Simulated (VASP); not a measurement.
# Al (Im-3m) in VASP: a series of runs

Al is run at these levels: revPBE, revPBE+D4, PBEsol, PBEsol+D3(BJ); tasks: single point, relaxation of cell and atoms.

Everything below comes from runs of VASP 6.6.1. Logs are shortened: lines on timing, memory, paths and dates and some standing lists are left out, and cuts for length are marked.

**1. The cell of the first run**

The structure is cubic, space group Im-3m (No. 229). Conventional cell: a = 3.210 Å, b = 3.210 Å, c = 3.210 Å, α = 90.00°, β = 90.00°, γ = 90.00°. Within 3.7 Å of Al (site symmetry m-3m) lie 14 Al at 2.78 to 3.21 Å.

This isn't the form of Al at room conditions, which is fcc.

**2. Single point, revPBE**

File INCAR:

```
PREC = Accurate
ENCUT = 500
EDIFF = 1E-6
ISMEAR = -1
SIGMA = 0.05
LREAL = False
LASPH = True
NELM = 120
ALGO = Normal
ISIF = 2
LWAVE = False
LCHARG = False
GGA = RE
NBANDS = 8
GGA_COMPAT = False
```

File KPOINTS:

```
regular mesh
0
Gamma
  17 17 17
```

File POSCAR:

```
Al
1.0
   -1.6051553710      1.6051553710      1.6051553710
    1.6051553710     -1.6051553710      1.6051553710
    1.6051553710      1.6051553710     -1.6051553710
Al
1
Direct
    0.0000000000      0.0000000000      0.0000000000
```

Potentials or basis: VASP PAW PBE potentials, release 64 (Al).

Run with:

```bash
> cat potpaw_PBE.64/Al/POTCAR > POTCAR
> mpirun -np 1 vasp_std > vasp.out
```

OUTCAR:

```text
PREC = Accurate
   ENCUT = 500
   EDIFF = 1E-6
   ISMEAR = -1
   LREAL = False
   LASPH = True
   NELM = 120
   ISIF = 2
   GGA = RE

 ion  position               nearest neighbor table
   1  0.000  0.000  0.000-

  LATTYP: Found a body centered cubic cell.
 ALAT       =     3.2103107420

  Lattice vectors:

 A1 = (  -1.6051553710,   1.6051553710,   1.6051553710)
 A2 = (   1.6051553710,  -1.6051553710,   1.6051553710)
 A3 = (   1.6051553710,   1.6051553710,  -1.6051553710)

Analysis of symmetry for initial positions (statically):
=====================================================================
 Subroutine PRICEL returns:
 Original cell was already a primitive cell.

 Routine SETGRP: Setting up the symmetry group for a
 body centered cubic supercell.

 Subroutine GETGRP returns: Found 48 space group operations
 (whereof 48 operations were pure point group operations)
 out of a pool of 48 trial point group operations.

The static configuration has the point symmetry O_h .

Analysis of symmetry for dynamics (positions and initial velocities):
=====================================================================
 Subroutine PRICEL returns:
 Original cell was already a primitive cell.

 Routine SETGRP: Setting up the symmetry group for a
 body centered cubic supercell.

 Subroutine GETGRP returns: Found 48 space group operations
 (whereof 48 operations were pure point group operations)
 out of a pool of 48 trial point group operations.

The dynamic configuration has the point symmetry O_h .

 Subroutine INISYM returns: Found 48 space group operations
 (whereof 48 operations are pure point group operations),
 and found     1 'primitive' translations

----------------------------------------------------------------------------------------

                                     Primitive cell

  volume of cell :      16.5429

  direct lattice vectors                    reciprocal lattice vectors
    -1.605155371  1.605155371  1.605155371     0.000000000  0.311496326  0.311496326
     1.605155371 -1.605155371  1.605155371     0.311496326  0.000000000  0.311496326
     1.605155371  1.605155371 -1.605155371     0.311496326  0.311496326  0.000000000

  length of vectors
     2.780210657  2.780210657  2.780210657     0.440522328  0.440522328  0.440522328

[... 77 lines left out ...]
   NELM   =    120;   NELMIN=  2; NELMDL= -5     # of ELM steps
   EDIFF  = 0.1E-05   stopping-criterion for ELM
   LREAL  =      F    real-space projection
   EDIFFG = 0.1E-04   stopping-criterion for IOM
   NSW    =      0    number of steps for IOM
   IBRION =     -1    ionic relax: 0-MD 1-quasi-New 2-CG
   NFREE  =      0    steps in history (QN), initial steepest desc. (CG)
   ISIF   =      2    stress and relaxation
   ISYM   =      2    0-nonsym 1-usesym 2-fastsym
   POTIM  = 0.5000    time-step for ionic-motion
   TEBEG  =    0.0;   TEEND  =   0.0 temperature during run
   PSTRESS=    0.0 pullay stress
   NELECT =       3.0000    total number of electrons
   NUPDOWN=      -1.0000    fix difference up-down
   EMIN   =  10.00;   EMAX   =-10.00  energy-range for DOS
   EFERMI =   0.00;   METHOD = LEGACY
   ISMEAR =    -1;   SIGMA  =   0.05  broadening in eV -4-tet -1-fermi 0-gaus
   EFERMI_NEDOS =   21; number of points for ismear=-14 and -15
   IALGO  =     38    algorithm
   IMIX   =      4    mixing-type and parameters
     AMIX     =   0.40;   BMIX     =  1.00
     AMIX_MAG =   1.60;   BMIX_MAG =  1.00
  volume/ion in A,a.u.               =      16.54       111.64
  Fermi-wavevector in a.u.,A,eV,Ry     =   0.926641  1.751098 11.682827  0.858664
  Thomas-Fermi vector in A             =   2.052625
   LORBIT       =      0    0 simple, 1 ext, 2 COOP (PROOUT), +10 PAW based schemes
   GGA     = RE    functional components
   LHFCALC =     F    Hartree Fock is set to
   AEXX    =    0.0000 exact exchange contribution
   IVDW    =     0    specifies the selected vdW correction
   LEPSILON=     F    determine dielectric tensor
   LRPA    =     F    only Hartree local field effects (RPA)
 non-spin polarized calculation
  energy-cutoff  :      500.00
  volume of cell :       16.54
 maximum number of plane-waves:       431
   NGX = 11   NGY = 11   NGZ = 11

 number of electron       3.0000000 magnetization

 Free energy of the ion-electron system (eV)
  ---------------------------------------------------
  ext. energy  EPLUGINS =         0.00000000
  ---------------------------------------------------
  free energy    TOTEN  =        -3.45381839 eV

  energy without entropy =       -3.44937275  energy(sigma->0) =       -3.45159557

 E-fermi :   8.0719     XC(G=0): -10.1511

 val. band max:        8.0598794412   @ k =  -0.4118   0.4118   0.2353
 cond. band min:       8.1034512829   @ k =  -0.3529  -0.4118   0.0588
 fundamental gap:      0.0435718417
 Fermi energy:         8.0719474553

 k-point     1 :       0.0000    0.0000    0.0000
  band No.  band energies     occupation
      1      -3.0667      2.00000
      2      21.2867      0.00000
      3      21.2867      0.00000
      4      21.2867      0.00000
      5      22.8212      0.00000
      6      22.8212      0.00000
      7      22.8212      0.00000
      8      24.3264      0.00000
[... 243 lines left out ...]
 k-point    24 :       0.1765    0.1765    0.0000
  band No.  band energies     occupation
      1      -0.4052      2.00000
      2      12.0963      0.00000
      3      12.6824      0.00000
      4      16.9487      0.00000
      5      21.6597      0.00000
      6      22.0682      0.00000
      7      26.2010      0.00000
      8      26.4634      0.00000

 [... further k-points ...]

------------------------ aborting loop because EDIFF is reached ----------------------------------------

  FORCE on cell =-STRESS in cart. coord.  units (eV):
  Direction    XX          YY          ZZ          XY          YZ          ZX
  --------------------------------------------------------------------------------------
  -------------------------------------------------------------------------------------
  Total        0.2516023      0.2516023      0.2516023     -0.0000000     -0.0000000     -0.0000000
  in kB       24.3676716     24.3676716     24.3676716     -0.0000000     -0.0000000     -0.0000000
  external PRESSURE =      24.3676716 kB  Pullay stress =       0.0000000 kB

 VOLUME and BASIS-vectors are now :
 -----------------------------------------------------------------------------
  energy-cutoff  :      500.00
  volume of cell :       16.54
      direct lattice vectors                 reciprocal lattice vectors
    -1.605155371  1.605155371  1.605155371     0.000000000  0.311496326  0.311496326
     1.605155371 -1.605155371  1.605155371     0.311496326  0.000000000  0.311496326
     1.605155371  1.605155371 -1.605155371     0.311496326  0.311496326  0.000000000

 POSITION                                       TOTAL-FORCE (eV/Angst)
 -----------------------------------------------------------------------------------
      0.00000      0.00000      0.00000         0.000000     -0.000000      0.000000
 -----------------------------------------------------------------------------------
    total drift:                                0.000000      0.000000     -0.000000

  FREE ENERGIE OF THE ION-ELECTRON SYSTEM (eV)
  ---------------------------------------------------
  free  energy   TOTEN  =        -3.4538183866 eV

  energy  without entropy=       -3.4493727468  energy(sigma->0) =       -3.45159557
```

OSZICAR:

```text
N       E                     dE             d eps       ncg     rms          rms(c)
DAV:   1    -0.210135561405E+01   -0.21014E+01   -0.86481E+02  2640   0.198E+02
DAV:   2    -0.347134897762E+01   -0.13700E+01   -0.13438E+01  3664   0.186E+01
DAV:   3    -0.347808904365E+01   -0.67401E-02   -0.67387E-02  3264   0.147E+00
DAV:   4    -0.347810663607E+01   -0.17592E-04   -0.17593E-04  3896   0.687E-02
DAV:   5    -0.347810669033E+01   -0.54265E-07   -0.53100E-07  3304   0.253E-03    0.169E+00
DAV:   6    -0.346407155987E+01    0.14035E-01   -0.17840E-03  2840   0.214E-01    0.969E-01
DAV:   7    -0.345383508868E+01    0.10236E-01   -0.55046E-03  2896   0.347E-01    0.172E-01
DAV:   8    -0.345382099322E+01    0.14095E-04   -0.20881E-05  3784   0.309E-02    0.290E-02
DAV:   9    -0.345381876928E+01    0.22239E-05   -0.98776E-07  2984   0.504E-03    0.882E-04
DAV:  10    -0.345381838660E+01    0.38267E-06   -0.12594E-08  1952   0.774E-04
   1 F= -.34538184E+01 E0= -.34515956E+01  d E =-.444564E-02
```

Run time: 8.3 s. Hardware: 1 thread of Intel Xeon (Emerald Rapids), shared host; peak memory 0.13 GiB.

What came out:

| Item | Value |
| --- | --- |
| Free energy | -3.4538 eV |
| Pressure | 2.4 GPa |
| Band gap on the k mesh | zero (an odd number of electrons rules out a gap without spin polarisation) |

Levels at points of the mesh, in eV from the Fermi level:
| k point | band 1 | band 2 | band 3 | band 4 |
| --- | --- | --- | --- | --- |
| (0.00, 0.00, 0.00) | -11.14 | 13.21 | 13.21 | 13.21 |

Caveat: the PAW data sets were made with another functional, which shifts forces and pressure a little.

**3. Single point, revPBE+D4**

This run uses another cell than the first one, of 8.27 Å³/atom.

File INCAR:

```
SYSTEM = Al
PREC     = Accurate       ! precision mode
ENCUT    = 500            ! plane-wave cutoff, eV
EDIFF    = 1E-6           ! SCF threshold, eV
ISMEAR   = -4             ! smearing method
SIGMA    = 0.1            ! smearing width, eV
LREAL    = .False.        ! projectors in reciprocal space
LASPH    = .True.         ! aspherical terms in the spheres
NELM     = 120            ! most SCF steps
ALGO     = Normal         ! electronic algorithm
ISIF     = 2              ! what is computed and relaxed
LWAVE    = .False.        ! write WAVECAR
LCHARG   = .False.        ! write CHGCAR
GGA      = RE             ! functional
IVDW     = 13             ! dispersion correction
NBANDS   = 8              ! bands
GGA_COMPAT= .False.
```

File KPOINTS:

```
Automatic mesh
0
Gamma
  17 17 17
  0 0 0
```

File POSCAR:

```
Al
1.0
   -1.2740126623      1.2740126623      1.2740126623
    1.2740126623     -1.2740126623      1.2740126623
    1.2740126623      1.2740126623     -1.2740126623
Al
1
Direct
    0.0000000000      0.0000000000      0.0000000000
```

Potentials or basis: VASP PAW PBE potentials, release 64 (Al).

Run with:

```bash
> cat potpaw_PBE.64/Al/POTCAR > POTCAR
> mpirun -np 1 vasp_std > vasp.out
```

Wall time 12 s (1 thread of Intel Xeon 8481C, shared host); peak memory 0.12 GiB.

It converged, with:

* Free energy: -1.1480 eV
* Pressure: 204.6 GPa
* Band gap on the k mesh: zero (an odd number of electrons rules out a gap without spin polarisation)
* Dispersion energy per atom: -1.104 eV

Levels at points of the mesh, in eV from the Fermi level:
| k point | band 1 | band 2 | band 3 | band 4 | band 5 | band 6 |
| --- | --- | --- | --- | --- | --- | --- |
| (0.00, 0.00, 0.00) | -16.56 | 18.48 | 18.48 | 18.48 | 22.90 | 22.90 |

Caveat: the cell stands under pressure; the dispersion term is far too large for a dense solid, which distorts pressure and volume; the PAW data sets were made with another functional, which shifts forces and pressure a little; tetrahedron occupations give inexact forces and stress in metals.

(Part 1 of 2 ends here.)

The gap in the log of VASP goes by the Fermi energy; the results here count the filled bands.